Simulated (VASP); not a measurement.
# AcAs in VASP: a series of runs

The runs below take AcAs through single point, with PBE.

All numbers are computed with VASP 6.6.1; they aren't measurements. Logs are shortened: lines on timing, memory, paths and dates and some standing lists are left out, and cuts for length are marked.

**1. The cell of the first run**

The structure is cubic, space group F-43m (No. 216). Conventional cell: a = 7.099 Å, b = 7.099 Å, c = 7.099 Å, α = 90.00°, β = 90.00°, γ = 90.00°. Within 4.0 Å of Ac (site symmetry -43m) lie 4 As at 3.07 Å. Within 4.0 Å of As (site symmetry -43m) lie 4 Ac at 3.07 Å.

**2. Single point, PBE (44.73 Å³/atom)**

The input, INCAR:

```
SYSTEM = AcAs
PREC = Accurate
ENCUT = 500
EDIFF = 1E-6
ISMEAR = 0
SIGMA = 0.05
LREAL = .FALSE.
LASPH = .TRUE.
NELM = 200
ALGO = Normal
ISIF = 2
LWAVE = .FALSE.
LCHARG = .FALSE.
GGA = PE
NBANDS = 15
GGA_COMPAT = .FALSE.
LMAXMIX = 6
```

The input, KPOINTS:

```
regular mesh
0
G
  8 8 8
  0 0 0
```

The input, POSCAR:

```
AcAs
1.0
    0.0000000000      3.5497007896      3.5497007896
    3.5497007896      0.0000000000      3.5497007896
    3.5497007896      3.5497007896      0.0000000000
Ac As
1 1
Direct
    0.0000000000      0.0000000000      0.0000000000
    0.2500000000      0.2500000000      0.2500000000
```

Potentials or basis: VASP PAW PBE potentials, release 64 (Ac, As).

Started as:

```console
cat potpaw_PBE.64/Ac/POTCAR potpaw_PBE.64/As/POTCAR > POTCAR
mpirun -np 1 vasp_std > vasp.out
```

OUTCAR:

```text
SYSTEM = AcAs
   PREC = Accurate
   ENCUT = 500
   EDIFF = 1E-6
   ISMEAR = 0
   LREAL = .FALSE.
   LASPH = .TRUE.
   NELM = 200
   ISIF = 2
   GGA = PE

 ion  position               nearest neighbor table
   1  0.000  0.000  0.000-   2 3.07   2 3.07   2 3.07   2 3.07
   2  0.250  0.250  0.250-   1 3.07   1 3.07   1 3.07   1 3.07

  LATTYP: Found a face centered cubic cell.
 ALAT       =     7.0994015792

  Lattice vectors:

 A1 = (   0.0000000000,   3.5497007896,   3.5497007896)
 A2 = (   3.5497007896,   0.0000000000,   3.5497007896)
 A3 = (   3.5497007896,   3.5497007896,   0.0000000000)

Analysis of symmetry for initial positions (statically):
=====================================================================
 Subroutine PRICEL returns:
 Original cell was already a primitive cell.

 Routine SETGRP: Setting up the symmetry group for a
 face centered cubic supercell.

 Subroutine GETGRP returns: Found 24 space group operations
 (whereof 24 operations were pure point group operations)
 out of a pool of 48 trial point group operations.

The static configuration has the point symmetry T_d .

Analysis of symmetry for dynamics (positions and initial velocities):
=====================================================================
 Subroutine PRICEL returns:
 Original cell was already a primitive cell.

 Routine SETGRP: Setting up the symmetry group for a
 face centered cubic supercell.

 Subroutine GETGRP returns: Found 24 space group operations
 (whereof 24 operations were pure point group operations)
 out of a pool of 48 trial point group operations.

The dynamic configuration has the point symmetry T_d .

 Subroutine INISYM returns: Found 24 space group operations
 (whereof 24 operations are pure point group operations),
 and found     1 'primitive' translations

----------------------------------------------------------------------------------------

                                     Primitive cell

  volume of cell :      89.4551

  direct lattice vectors                    reciprocal lattice vectors
     0.000000000  3.549700790  3.549700790    -0.140856942  0.140856942  0.140856942
     3.549700790  0.000000000  3.549700790     0.140856942 -0.140856942  0.140856942
     3.549700790  3.549700790  0.000000000     0.140856942  0.140856942 -0.140856942

  length of vectors
     5.020034999  5.020034999  5.020034999     0.243971381  0.243971381  0.243971381

  position of ions in fractional coordinates (direct lattice)
     0.000000000  0.000000000  0.000000000
     0.250000000  0.250000000  0.250000000

  ion indices of the primitive-cell ions
   primitive index   ion index
                 1           1
                 2           2

----------------------------------------------------------------------------------------

 KPOINTS: regular mesh

Automatic generation of k-mesh.
 Grid dimensions read from file:
 generate k-points for:    8    8    8

 Generating k-lattice:

  Cartesian coordinates                     Fractional coordinates (reciprocal lattice)
    -0.017607118  0.017607118  0.017607118     0.125000000  0.000000000  0.000000000
     0.017607118 -0.017607118  0.017607118     0.000000000  0.125000000  0.000000000
     0.017607118  0.017607118 -0.017607118     0.000000000  0.000000000  0.125000000

  Length of vectors
     0.030496423  0.030496423  0.030496423

  Shift w.r.t. Gamma in fractional coordinates (k-lattice)
     0.000000000  0.000000000  0.000000000

 Subroutine IBZKPT returns following result:
 ===========================================

 Found     29 irreducible k-points:

 Following reciprocal coordinates:
            Coordinates               Weight
  0.000000  0.000000  0.000000      1.000000
  0.125000  0.000000  0.000000      8.000000
  0.250000  0.000000  0.000000      8.000000
  0.375000  0.000000  0.000000      8.000000
  0.500000  0.000000  0.000000      4.000000
  0.125000  0.125000  0.000000      6.000000
[... 16 lines left out ...]
  0.500000  0.250000  0.125000     48.000000
 -0.375000  0.250000  0.125000     24.000000
 [... further k-points ...]
   k-points           NKPTS =     29   k-points in BZ     NKDIM =     29   number of bands    NBANDS=     15
   number of dos      NEDOS =    301   number of ions     NIONS =      2
   total plane-waves  NPLWV =  64000
   dimension x,y,z NGX =    40 NGY =   40 NGZ =   40
   dimension x,y,z NGXF=    80 NGYF=   80 NGZF=   80
   ions per type =               1   1
   NGX,Y,Z   is equivalent  to a cutoff of  13.25, 13.25, 13.25 a.u.
   NGXF,Y,Z  is equivalent  to a cutoff of  26.49, 26.49, 26.49 a.u.
 SYSTEM =  AcAs
   PREC   = accura    normal or accurate (medium, high low for compatibility)
   ISTART =      0    job   : 0-new  1-cont  2-samecut
   ICHARG =      2    charge: 1-file 2-atom 10-const
   ISPIN  =      1    spin polarized calculation?
   LNONCOLLINEAR =      F non collinear calculations
   LSORBIT =      F    spin-orbit coupling
   LASPH  =      T    aspherical Exc in radial PAW
   ENCUT  =  500.0 eV  36.75 Ry    6.06 a.u.   9.15  9.15  9.15*2*pi/ulx,y,z
   NELM   =    200;   NELMIN=  2; NELMDL= -5     # of ELM steps
   EDIFF  = 0.1E-05   stopping-criterion for ELM
   LREAL  =      F    real-space projection
   EDIFFG = 0.1E-04   stopping-criterion for IOM
   NSW    =      0    number of steps for IOM
   IBRION =     -1    ionic relax: 0-MD 1-quasi-New 2-CG
   NFREE  =      0    steps in history (QN), initial steepest desc. (CG)
   ISIF   =      2    stress and relaxation
   ISYM   =      2    0-nonsym 1-usesym 2-fastsym
   POTIM  = 0.5000    time-step for ionic-motion
   TEBEG  =    0.0;   TEEND  =   0.0 temperature during run
   PSTRESS=    0.0 pullay stress
   NELECT =      16.0000    total number of electrons
   NUPDOWN=      -1.0000    fix difference up-down
   EMIN   =  10.00;   EMAX   =-10.00  energy-range for DOS
[... 5 lines left out ...]
     AMIX     =   0.40;   BMIX     =  1.00
     AMIX_MAG =   1.60;   BMIX_MAG =  1.00
  volume/ion in A,a.u.               =      44.73       301.84
  Fermi-wavevector in a.u.,A,eV,Ry     =   0.922387  1.743058 11.575802  0.850797
  Thomas-Fermi vector in A             =   2.047908
   LORBIT       =      0    0 simple, 1 ext, 2 COOP (PROOUT), +10 PAW based schemes
   GGA     = PE    functional components
   LHFCALC =     F    Hartree Fock is set to
   AEXX    =    0.0000 exact exchange contribution
   IVDW    =     0    specifies the selected vdW correction
   LEPSILON=     F    determine dielectric tensor
   LRPA    =     F    only Hartree local field effects (RPA)
 non-spin polarized calculation
 Gauss-broadening in eV      SIGMA  =   0.05
  energy-cutoff  :      500.00
  volume of cell :       89.46
 maximum number of plane-waves:      2281
 NGX is ok and might be reduce to    40
   NGX = 19   NGY = 19   NGZ = 19

 number of electron      16.0000000 magnetization

 Free energy of the ion-electron system (eV)
  ---------------------------------------------------
  ext. energy  EPLUGINS =         0.00000000
  ---------------------------------------------------
  free energy    TOTEN  =       -10.79466707 eV

  energy without entropy =      -10.79466707  energy(sigma->0) =      -10.79466707

 E-fermi :   2.6675     XC(G=0):  -7.9380

 val. band max:        2.4588895680   @ k =  -0.2500   0.5000   0.2500
 cond. band min:       3.5426737510   @ k =   0.0000   0.0000   0.0000
 fundamental gap:      1.0837841830
 Fermi energy:         2.6674657117

 k-point     1 :       0.0000    0.0000    0.0000
  band No.  band energies     occupation
      1     -32.2968      2.00000
      2     -11.9838      2.00000
      3     -11.9838      2.00000
      4     -11.9838      2.00000
      5      -6.5901      2.00000
      6       1.3637      2.00000
      7       1.3637      2.00000
      8       1.3637      2.00000
      9       3.5427      0.00000
     10       5.6270      0.00000
     11       5.6270      0.00000
     12       7.1186      0.00000
     13       7.1186      0.00000
     14       7.1186      0.00000
     15       8.5433      0.00000

 k-point     2 :       0.1250    0.0000    0.0000
  band No.  band energies     occupation
      1     -32.2961      2.00000
      2     -12.0300      2.00000
      3     -11.9886      2.00000
      4     -11.9886      2.00000
      5      -6.5031      2.00000
      6       1.1832      2.00000
      7       1.4233      2.00000
      8       1.4233      2.00000
      9       4.0239      0.00000
     10       5.4787      0.00000
     11       5.4787      0.00000
     12       7.0151      0.00000
     13       7.4027      0.00000
     14       7.4027      0.00000
     15       8.4784      0.00000

 k-point     3 :       0.2500    0.0000    0.0000
  band No.  band energies     occupation
      1     -32.2944      2.00000
      2     -12.1364      2.00000
      3     -12.0002      2.00000
      4     -12.0002      2.00000
      5      -6.3027      2.00000
      6       1.0097      2.00000
      7       1.5589      2.00000
      8       1.5589      2.00000
      9       4.9089      0.00000
     10       5.3701      0.00000
     11       5.3701      0.00000
     12       6.9389      0.00000
     13       7.8301      0.00000
     14       7.8302      0.00000
     15       7.8640      0.00000
[... 343 lines left out ...]
 k-point    23 :       0.5000    0.2500    0.1250
  band No.  band energies     occupation
      1     -32.2918      2.00000
      2     -12.2360      2.00000
      3     -12.0668      2.00000
      4     -12.0275      2.00000
      5      -5.9994      2.00000
      6       0.9908      2.00000
      7       1.6790      2.00000
      8       1.9545      2.00000
      9       4.6498      0.00000
     10       5.3872      0.00000
     11       6.1075      0.00000
     12       6.7936      0.00000
     13       7.3402      0.00000
     14       7.7788      0.00000
     15       8.1514      0.00000

 k-point    24 :      -0.3750    0.2500    0.1250
  band No.  band energies     occupation
      1     -32.2912      2.00000
      2     -12.2602      2.00000
      3     -12.0762      2.00000
      4     -12.0341      2.00000
      5      -5.9383      2.00000
      6       1.1773      2.00000
      7       1.5742      2.00000
      8       2.0251      2.00000
      9       4.4899      0.00000
     10       5.4951      0.00000
     11       5.9730      0.00000
     12       6.7898      0.00000
     13       7.3039      0.00000
     14       7.7152      0.00000
     15       8.1073      0.00000

 [... further k-points ...]

------------------------ aborting loop because EDIFF is reached ----------------------------------------

  FORCE on cell =-STRESS in cart. coord.  units (eV):
  Direction    XX          YY          ZZ          XY          YZ          ZX
  --------------------------------------------------------------------------------------
  -------------------------------------------------------------------------------------
  Total       -0.4041721     -0.4041721     -0.4041721      0.0000000      0.0000000     -0.0000000
  in kB       -7.2388854     -7.2388854     -7.2388854      0.0000000      0.0000000     -0.0000000
  external PRESSURE =      -7.2388854 kB  Pullay stress =       0.0000000 kB

 VOLUME and BASIS-vectors are now :
 -----------------------------------------------------------------------------
  energy-cutoff  :      500.00
  volume of cell :       89.46
      direct lattice vectors                 reciprocal lattice vectors
     0.000000000  3.549700790  3.549700790    -0.140856942  0.140856942  0.140856942
     3.549700790  0.000000000  3.549700790     0.140856942 -0.140856942  0.140856942
     3.549700790  3.549700790  0.000000000     0.140856942  0.140856942 -0.140856942

 POSITION                                       TOTAL-FORCE (eV/Angst)
 -----------------------------------------------------------------------------------
      0.00000      0.00000      0.00000        -0.000000     -0.000000      0.000000
      1.77485      1.77485      1.77485         0.000000      0.000000     -0.000000
 -----------------------------------------------------------------------------------
    total drift:                               -0.000000     -0.000000      0.000000

  FREE ENERGIE OF THE ION-ELECTRON SYSTEM (eV)
  ---------------------------------------------------
  free  energy   TOTEN  =       -10.7946670688 eV

  energy  without entropy=      -10.7946670688  energy(sigma->0) =      -10.79466707
```

It took 1.8 min on 1 thread of Intel Xeon 8259CL, shared host; peak memory 0.27 GiB.

What came out:

```
Free energy            : -10.7947 eV
Pressure               : -0.7 GPa
Band gap on the k mesh : 1.08 eV (least direct gap 1.48 eV)
```

Caveat: spin-orbit coupling is left out, which moves the levels of the heavy elements. A k mesh can miss the band edges.

**3. Single point, PBE (45.46 Å³/atom)**

This run uses another cell than the first one, of 45.46 Å³/atom.

The input, INCAR:

```
ALGO = Normal ; EDIFF = 1E-6
ENCUT = 500 ; GGA = PE
GGA_COMPAT = False ; ISIF = 2
ISMEAR = 0 ; LASPH = True
LCHARG = False ; LMAXMIX = 6
LREAL = False ; LWAVE = False
NBANDS = 15 ; NELM = 200
PREC = Accurate ; SIGMA = 0.05
```

The input, KPOINTS:

```
k-points
0
Gamma
  8 8 8
```

The input, POSCAR:

```
AcAs
1.0
    0.0000000000      3.5689457026      3.5689457026
    3.5689457026      0.0000000000      3.5689457026
    3.5689457026      3.5689457026      0.0000000000
Ac As
1 1
Direct
    0.0000000000      0.0000000000      0.0000000000
    0.2500000000      0.2500000000      0.2500000000
```

Potentials or basis: VASP PAW PBE potentials, release 64 (Ac, As).

Started as:

```console
cat potpaw_PBE.64/Ac/POTCAR potpaw_PBE.64/As/POTCAR > POTCAR
mpirun -np 1 vasp_std > vasp.out
```

Wall time 1.8 min (1 thread of Intel Xeon 8259CL, shared host); peak memory 0.27 GiB.

The run converged. Its results:

```yaml
Free_energy: -10.7855 eV
Pressure: -1.3 GPa
Band_gap_on_the_k_mesh: 1.07 eV (least direct gap 1.49 eV)
```

Levels at points of the mesh, in eV from the valence-band top:
| k point | band 4 | band 5 | band 6 | band 7 | band 8 | band 9 | band 10 | band 11 | band 12 | band 13 |
| --- | --- | --- | --- | --- | --- | --- | --- | --- | --- | --- |
| (0.00, 0.00, 0.00) | -14.48 | -9.01 | -1.06 | -1.06 | -1.06 | 1.07 | 3.15 | 3.15 | 4.64 | 4.64 |
| (0.50, 0.00, 0.00) | -14.51 | -8.49 | -1.27 | -0.71 | -0.71 | 2.88 | 3.29 | 3.45 | 3.45 | 4.31 |
| (0.50, 0.50, 0.00) | -14.56 | -8.30 | -1.91 | -0.02 | -0.02 | 1.55 | 2.91 | 4.21 | 4.21 | 4.34 |

Caveat: spin-orbit coupling is left out, which moves the levels of the heavy elements.

**4. Single point, PBE (45.60 Å³/atom)**

This run uses another cell than the first one, of 45.60 Å³/atom.

INCAR is that of step 3.

KPOINTS is that of step 3.

The input, POSCAR:

```
AcAs
1.0
    0.0000000000      3.5727514406      3.5727514406
    3.5727514406      0.0000000000      3.5727514406
    3.5727514406      3.5727514406      0.0000000000
Ac As
1 1
Direct
    0.0000000000      0.0000000000      0.0000000000
    0.2500000000      0.2500000000      0.2500000000
```

Started as:

```console
cat potpaw_PBE.64/Ac/POTCAR potpaw_PBE.64/As/POTCAR > POTCAR
mpirun -np 1 vasp_std > vasp.out
```

Wall time 1.7 min (1 thread of Intel Xeon 8259CL, shared host); peak memory 0.27 GiB.

Results (log left out):

- Free energy: -10.7831 eV
- Pressure: -1.4 GPa
- Band gap on the k mesh: 1.07 eV (least direct gap 1.49 eV)

Levels at points of the mesh, in eV from the valence-band top:
| k point | band 4 | band 5 | band 6 | band 7 | band 8 | band 9 | band 10 | band 11 | band 12 | band 13 |
| --- | --- | --- | --- | --- | --- | --- | --- | --- | --- | --- |
| (0.00, 0.00, 0.00) | -14.49 | -9.00 | -1.05 | -1.05 | -1.05 | 1.07 | 3.15 | 3.15 | 4.64 | 4.64 |
| (0.50, 0.00, 0.00) | -14.52 | -8.49 | -1.27 | -0.71 | -0.71 | 2.88 | 3.28 | 3.44 | 3.44 | 4.30 |
| (0.50, 0.50, 0.00) | -14.56 | -8.30 | -1.91 | -0.02 | -0.02 | 1.55 | 2.91 | 4.21 | 4.21 | 4.33 |

Caveat: spin-orbit coupling is left out, which moves the levels of the heavy elements. A k mesh can miss the band edges.

**5. Single point, PBE (46.92 Å³/atom)**

This run uses another cell than the first one, of 46.92 Å³/atom.

The input, INCAR:

```
ALGO     = Normal         # electronic algorithm
EDIFF    = 1E-6           # SCF threshold, eV
ENCUT    = 500            # plane-wave cutoff, eV
GGA      = PE             # functional
GGA_COMPAT= F            
ISIF     = 2              # what is computed and relaxed
ISMEAR   = 0              # smearing method
LASPH    = T              # aspherical terms in the spheres
LCHARG   = F              # write CHGCAR
LMAXMIX  = 6              # l up to which the mixer works
LREAL    = F              # projectors in reciprocal space
LWAVE    = F              # write WAVECAR
NBANDS   = 15             # bands
NELM     = 200            # most SCF steps
PREC     = Accurate       # precision mode
SIGMA    = 0.05           # smearing width, eV
```

KPOINTS is that of step 4.

The input, POSCAR:

```
AcAs
1.0
    0.0000000000      3.6067796928      3.6067796928
    3.6067796928      0.0000000000      3.6067796928
    3.6067796928      3.6067796928      0.0000000000
Ac As
1 1
Direct
    0.0000000000      0.0000000000      0.0000000000
    0.2500000000      0.2500000000      0.2500000000
```

Started as:

```console
cat potpaw_PBE.64/Ac/POTCAR potpaw_PBE.64/As/POTCAR > POTCAR
mpirun -np 1 vasp_std > vasp.out
```

Run time: 87 s. Hardware: 1 thread of Intel Xeon 8259CL, shared host; peak memory 0.27 GiB.

Results (log left out):

```
Free energy            : -10.7531 eV
Pressure               : -2.3 GPa
Band gap on the k mesh : 1.05 eV (least direct gap 1.51 eV)
```

Levels at points of the mesh, in eV from the valence-band top:
```tsv
k point	band 4	band 5	band 6	band 7	band 8	band 9	band 10	band 11	band 12	band 13
(0.00, 0.00, 0.00)	-14.56	-8.94	-1.00	-1.00	-1.00	1.05	3.11	3.11	4.60	4.60
(0.50, 0.00, 0.00)	-14.58	-8.46	-1.24	-0.67	-0.67	2.85	3.25	3.40	3.40	4.25
(0.50, 0.50, 0.00)	-14.62	-8.30	-1.84	-0.02	-0.02	1.56	2.86	4.14	4.14	4.25
```

Caveat: spin-orbit coupling is left out, which moves the levels of the heavy elements. A k mesh can miss the band edges.

**6. Single point, PBE (48.24 Å³/atom)**

This run uses another cell than the first one, of 48.24 Å³/atom.

The input, INCAR:

```
ALGO = Normal
EDIFF = 1E-6
ENCUT = 500
GGA = PE
GGA_COMPAT = F
ISIF = 2
ISMEAR = 0
LASPH = T
LCHARG = F
LMAXMIX = 6
LREAL = F
LWAVE = F
NBANDS = 15
NELM = 200
PREC = Accurate
SIGMA = 0.05
```

KPOINTS is that of step 5.

The input, POSCAR:

```
AcAs
1.0
    0.0000000000      3.6401777013      3.6401777013
    3.6401777013      0.0000000000      3.6401777013
    3.6401777013      3.6401777013      0.0000000000
Ac As
1 1
Direct
    0.0000000000      0.0000000000      0.0000000000
    0.2500000000      0.2500000000      0.2500000000
```

Potentials or basis: VASP PAW PBE potentials, release 64 (Ac, As).

Started as:

```console
cat potpaw_PBE.64/Ac/POTCAR potpaw_PBE.64/As/POTCAR > POTCAR
mpirun -np 1 vasp_std > vasp.out
```

Run time: 93 s. Hardware: 1 thread of Intel Xeon 8259CL, shared host; peak memory 0.28 GiB.

Results (log left out):

```
Free energy            : -10.7097 eV
Pressure               : -3.0 GPa
Band gap on the k mesh : 1.03 eV (least direct gap 1.52 eV)
```

Levels at points of the mesh, in eV from the valence-band top:
```tsv
k point	band 6	band 7	band 8	band 9	band 10	band 11
(0.00, 0.00, 0.00)	-0.94	-0.94	-0.94	1.03	3.08	3.08
(0.50, 0.00, 0.00)	-1.22	-0.63	-0.63	2.83	3.22	3.36
(0.50, 0.50, 0.00)	-1.77	-0.02	-0.02	1.57	2.82	4.08
```

Caveat: the cell stands under tension; spin-orbit coupling is left out, which moves the levels of the heavy elements. A k mesh can miss the band edges.

(Continued in part 2 of 2.)
